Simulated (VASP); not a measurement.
Wanted: the native input for a VASP 6.6.1 run.

| Quantity | Value |
| --- | --- |
| Task | single point |
| Functional | PBE |
| Potentials or basis | VASP PAW PBE potentials, release 64 (Ti_sv, Te) |
| Cutoff | 520 eV |
| k mesh | 10 × 10 × 6 |
| Occupations | gaussian, width 0.05 eV |
| Spin | non-collinear spin, zero start, spin-orbit coupling |
| Starting moments | [[0.0, 0.0, 0.0], [0.0, 0.0, 0.0], [0.0, 0.0, 0.0]] μB |
| Dipole correction | no |
| k mesh for the DOS | 15 × 15 × 9 |
| Occupations for the DOS | tetrahedron |
| Further INCAR settings | ALGO = Fast; EDIFF = 1e-07 |

TiTe2:

```
CELL_PARAMETERS angstrom
3.75711 0.00000 0.00000
-1.87856 3.25375 0.00000
0.00000 0.00000 7.05880
ATOMIC_POSITIONS crystal
Ti 0.00000 0.00000 0.00000
Te 0.33333 0.66667 0.24657
Te 0.66667 0.33333 0.75343
```

One way to write it, as run:

POSCAR

```
TiTe2
1.0
    3.7571113946      0.0000000000      0.0000000000
   -1.8785556973      3.2537539126      0.0000000000
    0.0000000000      0.0000000000      7.0588037334
Ti Te
1 2
Direct
    0.0000000000      0.0000000000      0.0000000000
    0.3333333333      0.6666666667      0.2465654568
    0.6666666667      0.3333333333      0.7534345432
```

INCAR.step1

```
SYSTEM = TiTe2
PREC = Accurate
ENCUT = 520
EDIFF = 1E-7
ISMEAR = 0
SIGMA = 0.05
LREAL = .False.
LASPH = .True.
NELM = 150
ALGO = Fast
ISIF = 2
LWAVE = .False.
LCHARG = .True.
MAGMOM = 0 0 0 0 0 0 0 0 0
LSORBIT = .True.
GGA_COMPAT = .False.
LORBMOM = .True.
LMAXMIX = 4
GGA = PE
NBANDS = 37
KPAR = 4
```

KPOINTS.step1

```
Automatic mesh
0
Gamma
  10 10 6
  0 0 0
```

INCAR.step2

```
SYSTEM = TiTe2
PREC = Accurate
ENCUT = 520
EDIFF = 1E-7
ISMEAR = -5
SIGMA = 0.05
LREAL = .False.
LASPH = .True.
NELM = 150
ALGO = Fast
ISIF = 2
LWAVE = .False.
LCHARG = .False.
MAGMOM = 0 0 0 0 0 0 0 0 0
LORBIT = 11
LSORBIT = .True.
GGA_COMPAT = .False.
LORBMOM = .True.
LMAXMIX = 4
GGA = PE
NEDOS = 1001
ICHARG = 11
KPAR = 4
```

KPOINTS.step2

```
Automatic mesh
0
Gamma
  15 15 9
  0 0 0
```

Potentials or basis: VASP PAW PBE potentials, release 64 (Ti_sv, Te).

Run with:

```console
$ cat potpaw_PBE.64/Ti_sv/POTCAR potpaw_PBE.64/Te/POTCAR > POTCAR
$ cp INCAR.step1 INCAR
$ cp KPOINTS.step1 KPOINTS
$ mpirun -np 4 vasp_ncl > vasp.out
$ cp INCAR.step2 INCAR
$ cp KPOINTS.step2 KPOINTS
$ mpirun -np 4 vasp_ncl > vasp.out
```

It gave:

```yaml
Net_moment: 0.00 μB per cell
Valence_electrons_inside_the_program's_atomic_spheres: Ti 10.14; Te 3.41
```

Run time: 39 min on 4 MPI ranks on Oxide Virtual Turin-like Processor, with other jobs on the host, peak memory 0.91 GiB a rank.
